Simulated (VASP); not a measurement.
A run of VASP 6.6.1 is set up as follows.

Contents of INCAR:

```
SYSTEM = ZrB2
PREC = Accurate
ENCUT = 520
EDIFF = 1E-6
ISMEAR = 0
SIGMA = 0.15
LREAL = .False.
LASPH = .True.
NELM = 100
ALGO = Normal
ISIF = 2
LWAVE = .False.
LCHARG = .True.
GGA = PS
LELF = .True.
LVHAR = .True.
NBANDS = 16
```

Contents of KPOINTS:

```
Automatic mesh
0
Gamma
  18 18 12
  0 0 0
```

The input POSCAR:

```
ZrB2
1.0
    3.0498144220      0.0000000000      0.0000000000
   -1.5249072110      2.6412167663      0.0000000000
    0.0000000000      0.0000000000      3.6021358138
Zr B
1 2
Direct
    0.0000000000      0.0000000000      0.0000000000
    0.3333333333      0.6666666667      0.5000000000
    0.6666666667      0.3333333333      0.5000000000
```

Potentials or basis: VASP PAW PBE potentials, release 64 (Zr_sv, B).

The run is started by

```bash
$ cat potpaw_PBE.64/Zr_sv/POTCAR potpaw_PBE.64/B/POTCAR > POTCAR
$ mpirun -np 1 vasp_std > vasp.out
```

Task: What does it give for the pressure?

Result: 12.6 GPa.

Task: Predict the band gap on the k mesh.

Result: Zero (bands 9 and 10 overlap by 1.56 eV).

Stress tensor (GPa, compression positive):
```
20.47  0.00  0.00
 0.00 20.47  0.00
 0.00  0.00 -3.24
```

Caveat: the stress differs along the axes, from -3 to 20 GPa; the PAW data sets were made with another functional, which shifts forces and pressure a little.

The PBEsol single point behind this (3 atoms in its input) took 34 s (wall time) on one MPI rank of Intel Xeon 6975P-C (Granite Rapids). The host was shared with other jobs, which can slow a run.
